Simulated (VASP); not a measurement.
# LiF (Fm-3m) in VASP: relaxation of cell and atoms with LDA

Aim: the relaxation of cell and atoms of LiF with LDA.

Everything below comes from runs of VASP 6.6.1. Logs are shortened: lines on timing, memory, paths and dates and some standing lists are left out, and cuts for length are marked.

**1. The cell of the first run**

The structure is cubic, space group Fm-3m (No. 225). Conventional cell: a = 4.067 Å, b = 4.067 Å, c = 4.067 Å, α = 90.00°, β = 90.00°, γ = 90.00°. Within 2.7 Å of Li (site symmetry m-3m) lie 6 F at 2.03 Å. F (site symmetry m-3m) has 6 Li at 2.03 Å within 2.7 Å.

**2. Relaxation of cell and atoms, LDA**

INCAR

```
PREC = Accurate ; ENCUT = 750
EDIFF = 1E-7 ; ISMEAR = 0
SIGMA = 0.02 ; LREAL = False
LASPH = True ; NELM = 120
ALGO = Normal ; ISIF = 3
LWAVE = False ; LCHARG = False
IBRION = 2 ; NSW = 70
EDIFFG = -0.005 ; GGA_COMPAT = False
NELMIN = 4
```

KPOINTS

```
Automatic mesh
0
Gamma
  10 10 10
```

POSCAR

```
LiF
1.0
    0.0000000000      2.0335339274      2.0335339274
    2.0335339274      0.0000000000      2.0335339274
    2.0335339274      2.0335339274      0.0000000000
Li F
1 1
Direct
    0.0000000000      0.0000000000      0.0000000000
    0.5000000000      0.5000000000      0.5000000000
```

Potentials or basis: VASP PAW LDA potentials, release 64 (Li_sv, F).

Started as:

```bash
$ cat potpaw_LDA.64/Li_sv/POTCAR potpaw_LDA.64/F/POTCAR > POTCAR
$ mpirun -np 1 vasp_std > vasp.out
```

OUTCAR:

```text
PREC = Accurate
   ENCUT = 750
   EDIFF = 1E-7
   ISMEAR = 0
   LREAL = False
   LASPH = True
   NELM = 120
   ISIF = 3
   IBRION = 2
   NSW = 70
   EDIFFG = -0.005
   NELMIN = 4

 ion  position               nearest neighbor table
   1  0.000  0.000  0.000-   2 2.03   2 2.03   2 2.03   2 2.03   2 2.03   2 2.03
   2  0.500  0.500  0.500-   1 2.03   1 2.03   1 2.03   1 2.03   1 2.03   1 2.03

  LATTYP: Found a face centered cubic cell.
 ALAT       =     4.0670678548

  Lattice vectors:

 A1 = (   0.0000000000,   2.0335339274,   2.0335339274)
 A2 = (   2.0335339274,   0.0000000000,   2.0335339274)
 A3 = (   2.0335339274,   2.0335339274,   0.0000000000)

Analysis of symmetry for initial positions (statically):
=====================================================================
 Subroutine PRICEL returns:
 Original cell was already a primitive cell.

 Routine SETGRP: Setting up the symmetry group for a
 face centered cubic supercell.

 Subroutine GETGRP returns: Found 48 space group operations
 (whereof 48 operations were pure point group operations)
 out of a pool of 48 trial point group operations.

The static configuration has the point symmetry O_h .

Analysis of symmetry for dynamics (positions and initial velocities):
=====================================================================
 Subroutine PRICEL returns:
 Original cell was already a primitive cell.

 Routine SETGRP: Setting up the symmetry group for a
 face centered cubic supercell.

 Subroutine GETGRP returns: Found 48 space group operations
 (whereof 48 operations were pure point group operations)
 out of a pool of 48 trial point group operations.

The dynamic configuration has the point symmetry O_h .

 Subroutine INISYM returns: Found 48 space group operations
 (whereof 48 operations are pure point group operations),
 and found     1 'primitive' translations

----------------------------------------------------------------------------------------

                                     Primitive cell

  volume of cell :      16.8184

  direct lattice vectors                    reciprocal lattice vectors
     0.000000000  2.033533927  2.033533927    -0.245877383  0.245877383  0.245877383
     2.033533927  0.000000000  2.033533927     0.245877383 -0.245877383  0.245877383
     2.033533927  2.033533927  0.000000000     0.245877383  0.245877383 -0.245877383

  length of vectors
     2.875851260  2.875851260  2.875851260     0.425872120  0.425872120  0.425872120

  position of ions in fractional coordinates (direct lattice)
     0.000000000  0.000000000  0.000000000
     0.500000000  0.500000000  0.500000000

  ion indices of the primitive-cell ions
   primitive index   ion index
                 1           1
                 2           2

----------------------------------------------------------------------------------------

 KPOINTS: Automatic mesh

Automatic generation of k-mesh.
 Grid dimensions read from file:
 generate k-points for:   10   10   10

 Generating k-lattice:

  Cartesian coordinates                     Fractional coordinates (reciprocal lattice)
    -0.024587738  0.024587738  0.024587738     0.100000000  0.000000000  0.000000000
     0.024587738 -0.024587738  0.024587738     0.000000000  0.100000000  0.000000000
     0.024587738  0.024587738 -0.024587738     0.000000000  0.000000000  0.100000000

  Length of vectors
     0.042587212  0.042587212  0.042587212

  Shift w.r.t. Gamma in fractional coordinates (k-lattice)
     0.000000000  0.000000000  0.000000000

 Subroutine IBZKPT returns following result:
 ===========================================

 Found     47 irreducible k-points:

 Following reciprocal coordinates:
            Coordinates               Weight
  0.000000  0.000000  0.000000      1.000000
  0.100000  0.000000  0.000000      8.000000
  0.200000  0.000000  0.000000      8.000000
  0.300000  0.000000  0.000000      8.000000
  0.400000  0.000000  0.000000      8.000000
  0.500000  0.000000  0.000000      4.000000
[... 16 lines left out ...]
  0.300000  0.300000  0.000000      6.000000
  0.400000  0.300000  0.000000     24.000000
 [... further k-points ...]
   k-points           NKPTS =     47   k-points in BZ     NKDIM =     47   number of bands    NBANDS=      9
   number of dos      NEDOS =    301   number of ions     NIONS =      2
   total plane-waves  NPLWV =  21952
   dimension x,y,z NGX =    28 NGY =   28 NGZ =   28
   dimension x,y,z NGXF=    56 NGYF=   56 NGZF=   56
   ions per type =               1   1
   NGX,Y,Z   is equivalent  to a cutoff of  16.19, 16.19, 16.19 a.u.
   NGXF,Y,Z  is equivalent  to a cutoff of  32.37, 32.37, 32.37 a.u.
 SYSTEM =  unknown system
   PREC   = accura    normal or accurate (medium, high low for compatibility)
   ISTART =      0    job   : 0-new  1-cont  2-samecut
   ICHARG =      2    charge: 1-file 2-atom 10-const
   ISPIN  =      1    spin polarized calculation?
   LNONCOLLINEAR =      F non collinear calculations
   LSORBIT =      F    spin-orbit coupling
   LASPH  =      T    aspherical Exc in radial PAW
   ENCUT  =  750.0 eV  55.12 Ry    7.42 a.u.   6.42  6.42  6.42*2*pi/ulx,y,z
   NELM   =    120;   NELMIN=  4; NELMDL= -5     # of ELM steps
   EDIFF  = 0.1E-06   stopping-criterion for ELM
   LREAL  =      F    real-space projection
   EDIFFG = -.5E-02   stopping-criterion for IOM
   NSW    =     70    number of steps for IOM
   IBRION =      2    ionic relax: 0-MD 1-quasi-New 2-CG
   NFREE  =      1    steps in history (QN), initial steepest desc. (CG)
   ISIF   =      3    stress and relaxation
   ISYM   =      2    0-nonsym 1-usesym 2-fastsym
   POTIM  = 0.5000    time-step for ionic-motion
   TEBEG  =    0.0;   TEEND  =   0.0 temperature during run
   PSTRESS=    0.0 pullay stress
   NELECT =      10.0000    total number of electrons
   NUPDOWN=      -1.0000    fix difference up-down
   EMIN   =  10.00;   EMAX   =-10.00  energy-range for DOS
   EFERMI =   0.00;   METHOD = LEGACY
   ISMEAR =     0;   SIGMA  =   0.02  broadening in eV -4-tet -1-fermi 0-gaus
   EFERMI_NEDOS =   21; number of points for ismear=-14 and -15
   IALGO  =     38    algorithm
   IMIX   =      4    mixing-type and parameters
     AMIX     =   0.40;   BMIX     =  1.00
     AMIX_MAG =   1.60;   BMIX_MAG =  1.00
  volume/ion in A,a.u.               =       8.41        56.75
  Fermi-wavevector in a.u.,A,eV,Ry     =   1.376618  2.601431 25.784085  1.895077
  Thomas-Fermi vector in A             =   2.501846
   LORBIT       =      0    0 simple, 1 ext, 2 COOP (PROOUT), +10 PAW based schemes
   GGA     = CA    functional components
   LHFCALC =     F    Hartree Fock is set to
   AEXX    =    0.0000 exact exchange contribution
   IVDW    =     0    specifies the selected vdW correction
   LEPSILON=     F    determine dielectric tensor
   LRPA    =     F    only Hartree local field effects (RPA)
 conjugate gradient relaxation of ions
 non-spin polarized calculation
 Gauss-broadening in eV      SIGMA  =   0.02
  energy-cutoff  :      750.00
  volume of cell :       16.82
 maximum number of plane-waves:       801
 NGX is ok and might be reduce to    28

--------------------------------------- Ionic step        1  -------------------------------------------

 number of electron      10.0000000 magnetization

 number of electron       9.9999999 magnetization

 Free energy of the ion-electron system (eV)
  ---------------------------------------------------
  ext. energy  EPLUGINS =         0.00000000
  ---------------------------------------------------
  free energy    TOTEN  =       -10.45478988 eV

  energy without entropy =      -10.45478988  energy(sigma->0) =      -10.45478988

------------------------ aborting loop because EDIFF is reached ----------------------------------------

  FORCE on cell =-STRESS in cart. coord.  units (eV):
  Direction    XX          YY          ZZ          XY          YZ          ZX
  --------------------------------------------------------------------------------------
  -------------------------------------------------------------------------------------
  Total       -0.8949709     -0.8949709     -0.8949709     -0.0000000     -0.0000000      0.0000000
  in kB      -85.2580146    -85.2580146    -85.2580146     -0.0000000     -0.0000000      0.0000000
  external PRESSURE =     -85.2580146 kB  Pullay stress =       0.0000000 kB

 VOLUME and BASIS-vectors are now :
 -----------------------------------------------------------------------------
  energy-cutoff  :      750.00
  volume of cell :       16.82
      direct lattice vectors                 reciprocal lattice vectors
     0.000000000  2.033533927  2.033533927    -0.245877383  0.245877383  0.245877383
     2.033533927  0.000000000  2.033533927     0.245877383 -0.245877383  0.245877383
     2.033533927  2.033533927  0.000000000     0.245877383  0.245877383 -0.245877383
[... 73 lines left out ...]
 POSITION                                       TOTAL-FORCE (eV/Angst)
 -----------------------------------------------------------------------------------
      0.00000      0.00000      0.00000        -0.000000     -0.000000     -0.000000
      1.95635      1.95635      1.95635         0.000000      0.000000      0.000000
 -----------------------------------------------------------------------------------
    total drift:                                0.000000      0.000000      0.000000

  FREE ENERGIE OF THE ION-ELECTRON SYSTEM (eV)
  ---------------------------------------------------
  free  energy   TOTEN  =       -10.5115377683 eV

  energy  without entropy=      -10.5115377683  energy(sigma->0) =      -10.51153777

--------------------------------------- Ionic step        4  -------------------------------------------

 number of electron       9.9999997 magnetization

 Free energy of the ion-electron system (eV)
  ---------------------------------------------------
  ext. energy  EPLUGINS =         0.00000000
  ---------------------------------------------------
  free energy    TOTEN  =       -10.51167339 eV

  energy without entropy =      -10.51167339  energy(sigma->0) =      -10.51167339

 E-fermi :  -0.5449     XC(G=0): -11.1416

 val. band max:       -0.6980871011   @ k =   0.0000   0.0000   0.0000
 cond. band min:       9.0135311262   @ k =   0.0000   0.0000   0.0000
 fundamental gap:      9.7116182274
 Fermi energy:        -0.5449330775

 k-point     1 :       0.0000    0.0000    0.0000
  band No.  band energies     occupation
      1     -40.2696      2.00000
      2     -20.5346      2.00000
      3      -0.6981      2.00000
      4      -0.6981      2.00000
      5      -0.6981      2.00000
      6       9.0135      0.00000
      7      23.9838      0.00000
      8      23.9838      0.00000
      9      23.9838      0.00000

 k-point     2 :       0.1000    0.0000    0.0000
  band No.  band energies     occupation
      1     -40.2598      2.00000
      2     -20.4895      2.00000
      3      -1.0225      2.00000
      4      -0.7252      2.00000
      5      -0.7252      2.00000
      6       9.2920      0.00000
      7      21.0200      0.00000
      8      22.5719      0.00000
      9      22.5719      0.00000
[... 253 lines left out ...]
 k-point    24 :       0.4000    0.3000    0.0000
  band No.  band energies     occupation
      1     -40.1652      2.00000
      2     -19.8788      2.00000
      3      -3.3984      2.00000
      4      -1.7325      2.00000
      5      -1.6002      2.00000
      6      12.9355      0.00000
      7      16.2228      0.00000
      8      18.4472      0.00000
      9      20.0212      0.00000

 [... further k-points ...]

------------------------ aborting loop because EDIFF is reached ----------------------------------------

  FORCE on cell =-STRESS in cart. coord.  units (eV):
  Direction    XX          YY          ZZ          XY          YZ          ZX
  --------------------------------------------------------------------------------------
  -------------------------------------------------------------------------------------
  Total        0.0029957      0.0029957      0.0029957      0.0000000     -0.0000000      0.0000000
  in kB        0.3224699      0.3224699      0.3224699      0.0000000     -0.0000000      0.0000000
  external PRESSURE =       0.3224699 kB  Pullay stress =       0.0000000 kB

 VOLUME and BASIS-vectors are now :
 -----------------------------------------------------------------------------
  energy-cutoff  :      750.00
  volume of cell :       14.88
      direct lattice vectors                 reciprocal lattice vectors
     0.000000000  1.952377083  1.952377083    -0.256098069  0.256098069  0.256098069
     1.952377083 -0.000000000  1.952377083     0.256098069 -0.256098069  0.256098069
     1.952377083  1.952377083  0.000000000     0.256098069  0.256098069 -0.256098069

 POSITION                                       TOTAL-FORCE (eV/Angst)
 -----------------------------------------------------------------------------------
      0.00000      1.95238      1.95238        -0.000000      0.000000     -0.000000
      1.95238      1.95238      1.95238         0.000000     -0.000000      0.000000
 -----------------------------------------------------------------------------------
    total drift:                                0.000000      0.000000      0.000000

  FREE ENERGIE OF THE ION-ELECTRON SYSTEM (eV)
  ---------------------------------------------------
  free  energy   TOTEN  =       -10.5116733862 eV

  energy  without entropy=      -10.5116733862  energy(sigma->0) =      -10.51167339

 reached required accuracy - stopping structural energy minimisation
```

It took 57 s on 1 thread of Intel Xeon (Emerald Rapids), shared host; peak memory 0.14 GiB.

Results:

```yaml
Free_energy: -10.5117 eV
Relaxed_volume: 7.44 Å³/atom
Relaxed_cell: a = 2.761 Å, b = 2.761 Å, c = 2.761 Å, α = 60.00°, β = 60.00°, γ = 60.00°
Space_group_after_relaxing_to_0.1_Å: Fm-3m (No. 225)
Energy_gained_by_relaxing: 28.4 meV/atom
Ionic_steps: 4
Pressure_after_relaxing: 0.0 GPa
Band_gap_on_the_k_mesh: 9.71 eV
```

The path:
| step | energy change (eV) | largest force (eV/Å) | pressure (GPa) | volume (Å³) |
| --- | --- | --- | --- | --- |
| 1 | 0.0000 | 0.0000 | -8.53 | 16.82 |
| 2 | -0.0441 | 0.0000 | -4.51 | 15.75 |
| 3 | -0.0567 | 0.0000 | -0.51 | 14.98 |
| 4 | -0.0569 | 0.0000 | 0.03 | 14.88 |

Final structure:
```
CELL_PARAMETERS angstrom
0.00000 1.95238 1.95238
1.95238 0.00000 1.95238
1.95238 1.95238 0.00000
ATOMIC_POSITIONS crystal
Li 0.00000 0.00000 0.00000
F 0.50000 0.50000 0.50000
```

Levels at points of the mesh, in eV from the valence-band top:
```csv
k point,band 2,band 3,band 4,band 5,band 6,band 7,band 8,band 9
"(0.00, 0.00, 0.00)",-19.84,0.00,0.00,0.00,9.71,24.68,24.68,24.68
"(0.50, 0.00, 0.00)",-19.32,-2.88,-0.27,-0.27,10.87,17.50,19.15,19.15
"(0.50, 0.50, 0.00)",-18.95,-3.55,-1.18,-1.18,15.31,16.46,18.28,20.87
```

A k mesh can miss the band edges. LDA usually gives volumes a few per cent too small.
